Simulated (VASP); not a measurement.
# CsPbBr3 (Pm-3m) in VASP: single point with HSE06

Aim: the single point of CsPbBr3 with HSE06.

Everything below comes from runs of VASP 6.6.1. Logs are shortened: lines on timing, memory, paths and dates and some standing lists are left out, and cuts for length are marked.

### 1 The cell of the first run

It takes space group Pm-3m (No. 221, cubic). The conventional cell has a = 5.882 Å, b = 5.882 Å, c = 5.882 Å, α = 90.00°, β = 90.00°, γ = 90.00°. Within 5.5 Å of Cs (site symmetry m-3m) lie 12 Br at 4.16 Å and 8 Pb at 5.09 Å. Pb (site symmetry m-3m) has 6 Br at 2.94 Å within 3.9 Å. Within 3.9 Å of Br (site symmetry 4/mmm) lie 2 Pb at 2.94 Å.

### 2 Single point, HSE06

File POSCAR:

```
CsPbBr3
1.0
    5.8816650000      0.0000000000      0.0000000000
    0.0000000000      5.8816650000      0.0000000000
    0.0000000000      0.0000000000      5.8816650000
Cs Pb Br
1 1 3
Direct
    0.0000000000      0.0000000000      0.0000000000
    0.5000000000      0.5000000000      0.5000000000
    0.5000000000      0.5000000000      0.0000000000
    0.0000000000      0.5000000000      0.5000000000
    0.5000000000      0.0000000000      0.5000000000
```

File INCAR.step1:

```
PREC = Accurate
ENCUT = 520
EDIFF = 1E-5
ISMEAR = -1
SIGMA = 0.05
LREAL = False
LASPH = True
NELM = 60
ALGO = Normal
ISIF = 2
LWAVE = True
GGA = PE
NBANDS = 30
KPAR = 4
```

File INCAR.step2:

```
PREC = Accurate
ENCUT = 520
EDIFF = 1E-7
ISMEAR = -1
SIGMA = 0.05
LREAL = False
LASPH = True
NELM = 60
ALGO = Normal
ISIF = 2
LWAVE = False
LCHARG = True
GGA = PE
LHFCALC = True
HFSCREEN = 0.2079
PRECFOCK = Fast
LVHAR = True
ISTART = 1
NBANDS = 30
KPAR = 4
```

File KPOINTS:

```
regular mesh
0
Gamma
  4 4 4
```

Potentials or basis: VASP PAW PBE potentials, release 64 (Cs_sv, Pb_d, Br).

Run with:

```sh
cat potpaw_PBE.64/Cs_sv/POTCAR potpaw_PBE.64/Pb_d/POTCAR potpaw_PBE.64/Br/POTCAR > POTCAR
cp INCAR.step1 INCAR
mpirun -np 4 vasp_std > vasp.out
cp INCAR.step2 INCAR
mpirun -np 4 vasp_std > vasp.out
```

OUTCAR:

```text
PREC = Accurate
   ENCUT = 520
   EDIFF = 1E-7
   ISMEAR = -1
   LREAL = False
   LASPH = True
   NELM = 60
   ISIF = 2
   GGA = PE
   LHFCALC = True
   HFSCREEN = 0.2079
   PRECFOCK = Fast
   ISTART = 1

 ion  position               nearest neighbor table
   1  0.000  0.000  0.000-
   2  0.500  0.500  0.500-   3 2.94   4 2.94   5 2.94   3 2.94   5 2.94   4 2.94
   3  0.500  0.500  0.000-   2 2.94   2 2.94
   4  0.000  0.500  0.500-   2 2.94   2 2.94
   5  0.500  0.000  0.500-   2 2.94   2 2.94

  LATTYP: Found a simple cubic cell.
 ALAT       =     5.8816650000

  Lattice vectors:

 A1 = (   5.8816650000,   0.0000000000,   0.0000000000)
 A2 = (   0.0000000000,   5.8816650000,   0.0000000000)
 A3 = (   0.0000000000,   0.0000000000,   5.8816650000)

Analysis of symmetry for initial positions (statically):
=====================================================================
 Subroutine PRICEL returns:
 Original cell was already a primitive cell.

 Routine SETGRP: Setting up the symmetry group for a
 simple cubic supercell.

 Subroutine GETGRP returns: Found 48 space group operations
 (whereof 48 operations were pure point group operations)
 out of a pool of 48 trial point group operations.

The static configuration has the point symmetry O_h .

Analysis of symmetry for dynamics (positions and initial velocities):
=====================================================================
 Subroutine PRICEL returns:
 Original cell was already a primitive cell.

 Routine SETGRP: Setting up the symmetry group for a
 simple cubic supercell.

 Subroutine GETGRP returns: Found 48 space group operations
 (whereof 48 operations were pure point group operations)
 out of a pool of 48 trial point group operations.

The dynamic configuration has the point symmetry O_h .

 Subroutine INISYM returns: Found 48 space group operations
 (whereof 48 operations are pure point group operations),
 and found     1 'primitive' translations

----------------------------------------------------------------------------------------

                                     Primitive cell

  volume of cell :     203.4702

  direct lattice vectors                    reciprocal lattice vectors
     5.881665000  0.000000000  0.000000000     0.170019884  0.000000000  0.000000000
     0.000000000  5.881665000  0.000000000     0.000000000  0.170019884  0.000000000
     0.000000000  0.000000000  5.881665000     0.000000000  0.000000000  0.170019884

  length of vectors
     5.881665000  5.881665000  5.881665000     0.170019884  0.170019884  0.170019884

  position of ions in fractional coordinates (direct lattice)
     0.000000000  0.000000000  0.000000000
     0.500000000  0.500000000  0.500000000
     0.500000000  0.500000000  0.000000000
     0.000000000  0.500000000  0.500000000
     0.500000000  0.000000000  0.500000000

  ion indices of the primitive-cell ions
   primitive index   ion index
                 1           1
                 2           2
                 3           3
                 4           4
                 5           5

----------------------------------------------------------------------------------------

 KPOINTS: regular mesh

Automatic generation of k-mesh.
 Grid dimensions read from file:
 generate k-points for:    4    4    4

 Generating k-lattice:

  Cartesian coordinates                     Fractional coordinates (reciprocal lattice)
     0.042504971  0.000000000  0.000000000     0.250000000  0.000000000  0.000000000
     0.000000000  0.042504971  0.000000000     0.000000000  0.250000000  0.000000000
     0.000000000  0.000000000  0.042504971     0.000000000  0.000000000  0.250000000

  Length of vectors
     0.042504971  0.042504971  0.042504971

  Shift w.r.t. Gamma in fractional coordinates (k-lattice)
     0.000000000  0.000000000  0.000000000

 Subroutine IBZKPT returns following result:
 ===========================================

 Found     10 irreducible k-points:

 Following reciprocal coordinates:
            Coordinates               Weight
  0.000000  0.000000  0.000000      1.000000
  0.250000  0.000000  0.000000      6.000000
  0.500000  0.000000  0.000000      3.000000
  0.250000  0.250000  0.000000     12.000000
  0.500000  0.250000  0.000000     12.000000
  0.500000  0.500000  0.000000      3.000000
  0.250000  0.250000  0.250000      8.000000
  0.500000  0.250000  0.250000     12.000000
  0.500000  0.500000  0.250000      6.000000
  0.500000  0.500000  0.500000      1.000000
   k-points           NKPTS =     10   k-points in BZ     NKDIM =     64   number of bands    NBANDS=     30
   number of dos      NEDOS =    301   number of ions     NIONS =      5
   total plane-waves  NPLWV = 110592
   dimension x,y,z NGX =    48 NGY =   48 NGZ =   48
   dimension x,y,z NGXF=    96 NGYF=   96 NGZF=   96
   ions per type =               1   1   3
   NGX,Y,Z   is equivalent  to a cutoff of  13.57, 13.57, 13.57 a.u.
   NGXF,Y,Z  is equivalent  to a cutoff of  27.13, 27.13, 27.13 a.u.
 SYSTEM =  unknown system
   PREC   = accura    normal or accurate (medium, high low for compatibility)
   ISTART =      1    job   : 0-new  1-cont  2-samecut
   ICHARG =      0    charge: 1-file 2-atom 10-const
   ISPIN  =      1    spin polarized calculation?
   LNONCOLLINEAR =      F non collinear calculations
   LSORBIT =      F    spin-orbit coupling
   LASPH  =      T    aspherical Exc in radial PAW
   ENCUT  =  520.0 eV  38.22 Ry    6.18 a.u.  10.94 10.94 10.94*2*pi/ulx,y,z
   NELM   =     60;   NELMIN=  2; NELMDL=  0     # of ELM steps
   EDIFF  = 0.1E-06   stopping-criterion for ELM
   LREAL  =      F    real-space projection
   EDIFFG = 0.1E-05   stopping-criterion for IOM
   NSW    =      0    number of steps for IOM
   IBRION =     -1    ionic relax: 0-MD 1-quasi-New 2-CG
   NFREE  =      0    steps in history (QN), initial steepest desc. (CG)
   ISIF   =      2    stress and relaxation
   ISYM   =      3    0-nonsym 1-usesym 2-fastsym
   POTIM  = 0.5000    time-step for ionic-motion
   TEBEG  =    0.0;   TEEND  =   0.0 temperature during run
   PSTRESS=    0.0 pullay stress
   NELECT =      44.0000    total number of electrons
   NUPDOWN=      -1.0000    fix difference up-down
   EMIN   =  10.00;   EMAX   =-10.00  energy-range for DOS
   EFERMI =   0.00;   METHOD = LEGACY
   ISMEAR =    -1;   SIGMA  =   0.05  broadening in eV -4-tet -1-fermi 0-gaus
   EFERMI_NEDOS =   21; number of points for ismear=-14 and -15
   IALGO  =     38    algorithm
   IMIX   =      1    mixing-type and parameters
     AMIX     =   0.40;   BMIX     =  1.00
     AMIX_MAG =   1.60;   BMIX_MAG =  1.00
  volume/ion in A,a.u.               =      40.69       274.62
  Fermi-wavevector in a.u.,A,eV,Ry     =   0.982635  1.856910 13.137391  0.965571
  Thomas-Fermi vector in A             =   2.113732
   LORBIT       =      0    0 simple, 1 ext, 2 COOP (PROOUT), +10 PAW based schemes
   GGA     = PE    functional components
   LHFCALC =     T    Hartree Fock is set to
   PRECFOCK=fast      Normal, Fast or Accurate (Low or Medium for compatibility)
   ENCUT4O =  -1.0   cutoff for four orbital integrals eV
   NKREDX  =     1    reduce k-point grid by
   NKREDY  =     1    reduce k-point grid by
   NKREDZ  =     1    reduce k-point grid by
   AEXX    =    0.2500 exact exchange contribution
   HFSCREEN=    0.2079 screening length (either q_TF or 0.3 A-1)
   HFSCREENC=   0.2079 screening length for correlation (either q_TF or 0.3 A-1)
   ENCUTFOCK=  -1.0 apply spherical cutoff to Coloumb kernel
   IVDW    =     0    specifies the selected vdW correction
   LEPSILON=     F    determine dielectric tensor
   LRPA    =     F    only Hartree local field effects (RPA)
 non-spin polarized calculation
  energy-cutoff  :      520.00
  volume of cell :      203.47
 maximum number of plane-waves:      5520
 NGX is ok and might be reduce to    48

 number of electron      43.9999998 magnetization

 Free energy of the ion-electron system (eV)
  ---------------------------------------------------
  ext. energy  EPLUGINS =         0.00000000
  ---------------------------------------------------
  free energy    TOTEN  =       -18.82699454 eV

  energy without entropy =      -18.82699454  energy(sigma->0) =      -18.82699454

 E-fermi :   1.9388     XC(G=0):  -6.3855

 val. band max:        0.8676064414   @ k =   0.5000   0.5000   0.5000
 cond. band min:       3.0107205010   @ k =   0.5000   0.5000   0.5000
 fundamental gap:      2.1431140596
 Fermi energy:         1.9388145775

 k-point     1 :       0.0000    0.0000    0.0000
  band No.  band energies     occupation
      1     -22.3532      2.00000
      2     -17.7522      2.00000
      3     -17.7522      2.00000
      4     -17.5747      2.00000
      5     -17.5747      2.00000
      6     -17.5747      2.00000
[... 22 lines left out ...]
     29       7.7903      0.00000
     30       7.7903      0.00000

 k-point     2 :       0.2500    0.0000    0.0000
  band No.  band energies     occupation
      1     -22.3526      2.00000
      2     -17.7522      2.00000
      3     -17.7207      2.00000
      4     -17.5753      2.00000
      5     -17.5753      2.00000
      6     -17.5747      2.00000
[... 22 lines left out ...]
     29       6.7962      0.00000
     30       7.7216      0.00000

 k-point     3 :       0.5000    0.0000    0.0000
  band No.  band energies     occupation
      1     -22.3520      2.00000
      2     -17.7521      2.00000
      3     -17.6884      2.00000
      4     -17.5759      2.00000
      5     -17.5759      2.00000
      6     -17.5747      2.00000
[... 22 lines left out ...]
     29       7.0683      0.00000
     30       7.8943      0.00000

 k-point     4 :       0.2500    0.2500    0.0000
  band No.  band energies     occupation
      1     -22.3520      2.00000
      2     -17.7368      2.00000
      3     -17.7034      2.00000
      4     -17.5759      2.00000
      5     -17.5753      2.00000
      6     -17.5753      2.00000
[... 154 lines left out ...]
     29       7.4303      0.00000
     30       7.4682      0.00000

 k-point     9 :       0.5000    0.5000    0.2500
  band No.  band energies     occupation
      1     -22.3505      2.00000
      2     -17.6866      2.00000
      3     -17.6500      2.00000
      4     -17.5772      2.00000
      5     -17.5766      2.00000
      6     -17.5766      2.00000
[... 22 lines left out ...]
     29       7.1067      0.00000
     30       7.6569      0.00000

 k-point    10 :       0.5000    0.5000    0.5000
  band No.  band energies     occupation
      1     -22.3501      2.00000
      2     -17.6500      2.00000
      3     -17.6500      2.00000
      4     -17.5772      2.00000
      5     -17.5772      2.00000
      6     -17.5772      2.00000
[... 22 lines left out ...]
     29       6.8398      0.00000
     30       8.1260      0.00000

------------------------ aborting loop because EDIFF is reached ----------------------------------------

  FORCE on cell =-STRESS in cart. coord.  units (eV):
  Direction    XX          YY          ZZ          XY          YZ          ZX
  --------------------------------------------------------------------------------------
  -------------------------------------------------------------------------------------
  Total        1.2424361      1.2424361      1.2424361      0.0000000      0.0000000     -0.0000000
  in kB        9.7832641      9.7832641      9.7832641      0.0000000      0.0000000     -0.0000000
  external PRESSURE =       9.7832641 kB  Pullay stress =       0.0000000 kB

 VOLUME and BASIS-vectors are now :
 -----------------------------------------------------------------------------
  energy-cutoff  :      520.00
  volume of cell :      203.47
      direct lattice vectors                 reciprocal lattice vectors
     5.881665000  0.000000000  0.000000000     0.170019884  0.000000000  0.000000000
     0.000000000  5.881665000  0.000000000     0.000000000  0.170019884  0.000000000
     0.000000000  0.000000000  5.881665000     0.000000000  0.000000000  0.170019884

 POSITION                                       TOTAL-FORCE (eV/Angst)
 -----------------------------------------------------------------------------------
      0.00000      0.00000      0.00000         0.000000      0.000000      0.000000
      2.94083      2.94083      2.94083         0.000000      0.000000      0.000000
      2.94083      2.94083      0.00000         0.000000      0.000000      0.000000
      0.00000      2.94083      2.94083         0.000000      0.000000      0.000000
      2.94083      0.00000      2.94083         0.000000      0.000000      0.000000
 -----------------------------------------------------------------------------------
    total drift:                                0.000002      0.000002      0.000001

  FREE ENERGIE OF THE ION-ELECTRON SYSTEM (eV)
  ---------------------------------------------------
  free  energy   TOTEN  =       -18.8269945438 eV

  energy  without entropy=      -18.8269945437  energy(sigma->0) =      -18.82699454
```

Wall time 24 min (4 MPI ranks of Intel Xeon Platinum 8259CL at 2.50GHz (Skylake/Cascade Lake), shared host); peak memory 0.48 GiB.

Results:

| Property | Result |
| --- | --- |
| Free energy | -18.8270 eV |
| Pressure | 1.0 GPa |
| Band gap on the k mesh | 2.14 eV |

Caveat: the PAW data sets were made with another functional, which shifts forces and pressure a little; spin-orbit coupling is left out, which moves the levels of the heavy elements. A k mesh can miss the band edges.
